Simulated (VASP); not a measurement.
# Be2Hg (I4/mcm) in VASP: single point with r2SCAN

Aim: the single point of Be2Hg with r2SCAN.

Program: VASP 6.6.1. These are calculated values, not measurements. Logs are shortened: lines on timing, memory, paths and dates and some standing lists are left out, and cuts for length are marked.

### Step 1. The cell of the first run

The structure is tetragonal, space group I4/mcm (No. 140). Conventional cell: a = 6.054 Å, b = 6.054 Å, c = 4.643 Å, α = 90.00°, β = 90.00°, γ = 90.00°. Within 3.1 Å of Hg (site symmetry 422) lie 2 Hg at 2.32 Å and 8 Be at 2.56 Å. Be (site symmetry m2m) has 4 Hg at 2.56 Å and 11 Be at 2.71 to 3.23 Å within 3.4 Å.

### Step 2. Single point, r2SCAN

POSCAR

```
Be2Hg
1.0
    0.0000000000      0.0000000000      4.6430220000
    3.0271680000     -3.0271680000      2.3215110000
    3.0271680000      3.0271680000     -2.3215110000
Hg Be
2 4
Direct
    0.2500000000      0.0000000000      0.0000000000
    0.7500000000      0.0000000000      0.0000000000
    0.6580000000      0.5000000000      0.8160000000
    0.1580000000      0.1840000000      0.5000000000
    0.3420000000      0.5000000000      0.1840000000
    0.8420000000      0.8160000000      0.5000000000
```

INCAR.step1

```
SYSTEM = Be2Hg
PREC = Accurate
ENCUT = 660
ISMEAR = -1
SIGMA = 0.1
LREAL = .False.
LASPH = .True.
NELM = 120
NBANDS = 25
GGA = PE
ALGO = Normal
EDIFF = 1E-5
LWAVE = .True.
LCHARG = .False.
GGA_COMPAT = .False.
```

INCAR.step2

```
SYSTEM = Be2Hg
PREC = Accurate
ENCUT = 660
EDIFF = 1E-6
ISMEAR = -1
SIGMA = 0.1
LREAL = .False.
LASPH = .True.
NELM = 120
ALGO = Normal
ISIF = 2
LWAVE = .False.
LCHARG = .True.
METAGGA = R2SCAN
LMIXTAU = .True.
LELF = .True.
LVHAR = .True.
NBANDS = 25
ISTART = 1
GGA_COMPAT = .False.
```

KPOINTS

```
regular mesh
0
Gamma
  5 5 5
  0 0 0
```

Potentials or basis: VASP PAW PBE potentials, release 64 (Hg, Be).

Started as:

```bash
$ cat potpaw_PBE.64/Hg/POTCAR potpaw_PBE.64/Be/POTCAR > POTCAR
$ cp INCAR.step1 INCAR
$ mpirun -np 1 vasp_std > vasp.out
$ cp INCAR.step2 INCAR
$ mpirun -np 1 vasp_std > vasp.out
```

OUTCAR:

```text
SYSTEM = Be2Hg
   PREC = Accurate
   ENCUT = 660
   EDIFF = 1E-6
   ISMEAR = -1
   LREAL = .False.
   LASPH = .True.
   NELM = 120
   ISIF = 2
   METAGGA = R2SCAN
   ISTART = 1

 ion  position               nearest neighbor table
   1  0.250  0.000  0.000-   2 2.32   2 2.32   4 2.56   5 2.56   4 2.56   6 2.56   3 2.56   5 2.56
                             6 2.56   3 2.56
   2  0.750  0.000  0.000-   1 2.32   1 2.32   3 2.56   4 2.56   5 2.56   6 2.56   6 2.56   3 2.56
                             5 2.56   4 2.56
   3  0.658  0.500  0.816-   1 2.56   1 2.56   2 2.56   2 2.56
   4  0.158  0.184  0.500-   2 2.56   1 2.56   1 2.56   2 2.56
   5  0.342  0.500  0.184-   1 2.56   1 2.56   2 2.56   2 2.56
   6  0.842  0.816  0.500-   1 2.56   2 2.56   2 2.56   1 2.56

  LATTYP: Found a body centered tetragonal cell.
 ALAT       =     6.0543360000
 C/A-ratio  =     0.7668920258

  Lattice vectors:

 A1 = (   3.0271680000,  -3.0271680000,  -2.3215110000)
 A2 = (  -3.0271680000,   3.0271680000,  -2.3215110000)
 A3 = (   3.0271680000,   3.0271680000,   2.3215110000)

Analysis of symmetry for initial positions (statically):
=====================================================================
 Subroutine PRICEL returns:
 Original cell was already a primitive cell.

 Routine SETGRP: Setting up the symmetry group for a
 body centered tetragonal supercell.

 Subroutine GETGRP returns: Found 16 space group operations
 (whereof  8 operations were pure point group operations)
 out of a pool of 16 trial point group operations.

The static configuration has the point symmetry C_4h.
 The point group associated with its full space group is D_4h.

Analysis of symmetry for dynamics (positions and initial velocities):
=====================================================================
 Subroutine PRICEL returns:
 Original cell was already a primitive cell.

 Routine SETGRP: Setting up the symmetry group for a
 body centered tetragonal supercell.

 Subroutine GETGRP returns: Found 16 space group operations
 (whereof  8 operations were pure point group operations)
 out of a pool of 16 trial point group operations.

The dynamic configuration has the point symmetry C_4h.
 The point group associated with its full space group is D_4h.

 Subroutine INISYM returns: Found 16 space group operations
 (whereof  8 operations are pure point group operations),
 and found     1 'primitive' translations

----------------------------------------------------------------------------------------

                                     Primitive cell

  volume of cell :      85.0949

  direct lattice vectors                    reciprocal lattice vectors
     0.000000000  0.000000000  4.643022000     0.000000000  0.165170879  0.215376968
     3.027168000 -3.027168000  2.321511000     0.165170879 -0.165170879  0.000000000
     3.027168000  3.027168000 -2.321511000     0.165170879  0.165170879  0.000000000

  length of vectors
     4.643022000  4.870000567  4.870000567     0.271419707  0.233586897  0.233586897

  position of ions in fractional coordinates (direct lattice)
     0.250000000  0.000000000  0.000000000
     0.750000000  0.000000000  0.000000000
     0.658000000  0.500000000  0.816000000
     0.158000000  0.184000000  0.500000000
     0.342000000  0.500000000  0.184000000
     0.842000000  0.816000000  0.500000000

  ion indices of the primitive-cell ions
   primitive index   ion index
                 1           1
                 2           2
                 3           3
                 4           4
                 5           5
                 6           6

----------------------------------------------------------------------------------------

 KPOINTS: regular mesh

Automatic generation of k-mesh.
 Grid dimensions read from file:
 generate k-points for:    5    5    5

 Generating k-lattice:

  Cartesian coordinates                     Fractional coordinates (reciprocal lattice)
     0.000000000  0.033034176  0.043075394     0.200000000  0.000000000 -0.000000000
     0.033034176 -0.033034176  0.000000000     0.000000000  0.200000000  0.000000000
     0.033034176  0.033034176  0.000000000     0.000000000  0.000000000  0.200000000

  Length of vectors
     0.054283941  0.046717379  0.046717379

  Shift w.r.t. Gamma in fractional coordinates (k-lattice)
     0.000000000  0.000000000  0.000000000

 Subroutine IBZKPT returns following result:
 ===========================================

 Found     18 irreducible k-points:

 Following reciprocal coordinates:
            Coordinates               Weight
  0.000000  0.000000  0.000000      1.000000
  0.200000  0.000000  0.000000      8.000000
  0.400000  0.000000 -0.000000      8.000000
  0.000000  0.200000  0.000000      4.000000
  0.400000  0.200000  0.000000      8.000000
 -0.400000  0.200000  0.000000     16.000000
[... 10 lines left out ...]
  0.000000  0.400000  0.400000      4.000000
  0.200000 -0.400000  0.400000      2.000000
   k-points           NKPTS =     18   k-points in BZ     NKDIM =     18   number of bands    NBANDS=     25
   number of dos      NEDOS =    301   number of ions     NIONS =      6
   total plane-waves  NPLWV =  70560
   dimension x,y,z NGX =    40 NGY =   42 NGZ =   42
   dimension x,y,z NGXF=    80 NGYF=   84 NGZF=   84
   ions per type =               2   4
   NGX,Y,Z   is equivalent  to a cutoff of  14.32, 14.34, 14.34 a.u.
   NGXF,Y,Z  is equivalent  to a cutoff of  28.64, 28.67, 28.67 a.u.
 SYSTEM =  Be2Hg
   PREC   = accura    normal or accurate (medium, high low for compatibility)
   ISTART =      1    job   : 0-new  1-cont  2-samecut
   ICHARG =      0    charge: 1-file 2-atom 10-const
   ISPIN  =      1    spin polarized calculation?
   LNONCOLLINEAR =      F non collinear calculations
   LSORBIT =      F    spin-orbit coupling
   LASPH  =      T    aspherical Exc in radial PAW
   ENCUT  =  660.0 eV  48.51 Ry    6.96 a.u.   9.73 10.20 10.20*2*pi/ulx,y,z
   NELM   =    120;   NELMIN=  2; NELMDL=  0     # of ELM steps
   EDIFF  = 0.1E-05   stopping-criterion for ELM
   LREAL  =      F    real-space projection
   EDIFFG = 0.1E-04   stopping-criterion for IOM
   NSW    =      0    number of steps for IOM
   IBRION =     -1    ionic relax: 0-MD 1-quasi-New 2-CG
   NFREE  =      0    steps in history (QN), initial steepest desc. (CG)
   ISIF   =      2    stress and relaxation
   ISYM   =      2    0-nonsym 1-usesym 2-fastsym
   POTIM  = 0.5000    time-step for ionic-motion
   TEBEG  =    0.0;   TEEND  =   0.0 temperature during run
   PSTRESS=    0.0 pullay stress
   NELECT =      32.0000    total number of electrons
   NUPDOWN=      -1.0000    fix difference up-down
   EMIN   =  10.00;   EMAX   =-10.00  energy-range for DOS
   EFERMI =   0.00;   METHOD = LEGACY
   ISMEAR =    -1;   SIGMA  =   0.10  broadening in eV -4-tet -1-fermi 0-gaus
   EFERMI_NEDOS =   21; number of points for ismear=-14 and -15
   IALGO  =     38    algorithm
   IMIX   =      4    mixing-type and parameters
     AMIX     =   0.40;   BMIX     =  1.00
     AMIX_MAG =   1.60;   BMIX_MAG =  1.00
  volume/ion in A,a.u.               =      14.18        95.71
  Fermi-wavevector in a.u.,A,eV,Ry     =   1.181654  2.233002 18.997890  1.396306
  Thomas-Fermi vector in A             =   2.317923
   LORBIT       =      0    0 simple, 1 ext, 2 COOP (PROOUT), +10 PAW based schemes
   METAGGA = R2SCAN    functional components
   LHFCALC =     F    Hartree Fock is set to
   AEXX    =    0.0000 exact exchange contribution
   IVDW    =     0    specifies the selected vdW correction
   LEPSILON=     F    determine dielectric tensor
   LRPA    =     F    only Hartree local field effects (RPA)
 non-spin polarized calculation
  energy-cutoff  :      660.00
  volume of cell :       85.09
 maximum number of plane-waves:      3294
   NGX = 19   NGY = 21   NGZ = 21

 number of electron      31.9999998 magnetization

 Free energy of the ion-electron system (eV)
  ---------------------------------------------------
  ext. energy  EPLUGINS =         0.00000000
  ---------------------------------------------------
  free energy    TOTEN  =      -108.73515964 eV

  energy without entropy =     -108.67893863  energy(sigma->0) =     -108.70704913

 E-fermi :   4.8822     XC(G=0): -11.3277

 val. band max:        4.7575157178   @ k =   0.2000   0.0000   0.0000
 cond. band min:       4.8867688959   @ k =  -0.2000   0.2000   0.0000
 fundamental gap:      0.1292531781
 Fermi energy:         4.8822084849

 k-point     1 :       0.0000    0.0000    0.0000
  band No.  band energies     occupation
      1      -9.0171      2.00000
      2      -6.8398      2.00000
      3      -6.8398      2.00000
      4      -6.2660      2.00000
      5      -5.3513      2.00000
      6      -4.7656      2.00000
[... 17 lines left out ...]
     24      11.0131      0.00000
     25      11.3768      0.00000

 k-point     2 :       0.2000    0.0000    0.0000
  band No.  band energies     occupation
      1      -8.3553      2.00000
      2      -6.5508      2.00000
      3      -6.5492      2.00000
      4      -5.9194      2.00000
      5      -5.1994      2.00000
      6      -4.7021      2.00000
[... 17 lines left out ...]
     24      11.2989      0.00000
     25      11.3040      0.00000

 k-point     3 :       0.4000    0.0000   -0.0000
  band No.  band energies     occupation
      1      -6.5036      2.00000
      2      -5.7363      2.00000
      3      -5.7177      2.00000
      4      -5.0261      2.00000
      5      -4.8382      2.00000
      6      -4.5248      2.00000
[... 384 lines left out ...]
 k-point    17 :       0.0000    0.4000    0.4000
  band No.  band energies     occupation
      1      -8.9428      2.00000
      2      -6.7597      2.00000
      3      -6.7591      2.00000
      4      -5.1411      2.00000
      5      -4.7583      2.00000
      6      -4.2575      2.00000
[... 17 lines left out ...]
     24      11.9206      0.00000
     25      12.2876      0.00000

 k-point    18 :       0.2000   -0.4000    0.4000
  band No.  band energies     occupation
      1      -8.2883      2.00000
      2      -6.4554      2.00000
      3      -6.4554      2.00000
      4      -5.0775      2.00000
      5      -4.5862      2.00000
      6      -4.2489      2.00000
[... 17 lines left out ...]
     24      11.9438      0.00000
     25      13.0476      0.00000

------------------------ aborting loop because EDIFF is reached ----------------------------------------

  FORCE on cell =-STRESS in cart. coord.  units (eV):
  Direction    XX          YY          ZZ          XY          YZ          ZX
  --------------------------------------------------------------------------------------
  -------------------------------------------------------------------------------------
  Total       -0.7839925     -0.7839925     29.0297039      0.0000000      0.0000000     -0.0000000
  in kB      -14.7610989    -14.7610989    546.5745470      0.0000000      0.0000000     -0.0000000
  external PRESSURE =     172.3507831 kB  Pullay stress =       0.0000000 kB

 VOLUME and BASIS-vectors are now :
 -----------------------------------------------------------------------------
  energy-cutoff  :      660.00
  volume of cell :       85.09
      direct lattice vectors                 reciprocal lattice vectors
     0.000000000  0.000000000  4.643022000     0.000000000  0.165170879  0.215376968
     3.027168000 -3.027168000  2.321511000     0.165170879 -0.165170879  0.000000000
     3.027168000  3.027168000 -2.321511000     0.165170879  0.165170879  0.000000000

 POSITION                                       TOTAL-FORCE (eV/Angst)
 -----------------------------------------------------------------------------------
      0.00000      0.00000      1.16076        -0.000000      0.000000      0.000000
      0.00000      0.00000      3.48227        -0.000000     -0.000000      0.000000
      3.98375      0.95659      2.32151        -0.619636     -0.619636     -0.000000
      2.07058      0.95659      0.00000         0.619636     -0.619636     -0.000000
      2.07058     -0.95659      2.32151         0.619636      0.619636      0.000000
      3.98375     -0.95659      4.64302        -0.619636      0.619636      0.000000
 -----------------------------------------------------------------------------------
    total drift:                               -0.000000      0.000000     -0.000000

  FREE ENERGIE OF THE ION-ELECTRON SYSTEM (eV)
  ---------------------------------------------------
  free  energy   TOTEN  =      -108.7351596398 eV

  energy  without entropy=     -108.6789386301  energy(sigma->0) =     -108.70704913
```

Run time: 2.7 min. Hardware: 1 thread of Intel Xeon 8481C, shared host; peak memory 0.29 GiB.

What came out:

* Free energy: -108.7352 eV
* Pressure: 17.2 GPa
* Largest force: 0.876 eV/Å
* Band gap on the k mesh: zero (bands 16 and 17 overlap by 1.51 eV)

Forces in eV/Å, atoms in the order of the input:
```
Hg   0.000  0.000  0.000
Hg   0.000  0.000  0.000
Be  -0.620 -0.620  0.000
Be   0.620 -0.620  0.000
Be   0.620  0.620  0.000
Be  -0.620  0.620  0.000
```

Stress tensor (GPa, compression positive):
```
-1.48  0.00  0.00
 0.00 -1.48  0.00
 0.00  0.00 54.66
```

Levels at points of the mesh, in eV from the Fermi level:
```
           k point  band 14  band 15  band 16  band 17  band 18  band 19
(0.00, 0.00, 0.00)    -1.77    -1.53    -0.58    -0.58     0.42     1.98
```

Caveat: the stress differs along the axes, from -1 to 55 GPa; the PAW data sets were made with another functional, which shifts forces and pressure a little; spin-orbit coupling is left out, which moves the levels of the heavy elements.

The gap in the log of VASP goes by the Fermi energy; the results here count the filled bands.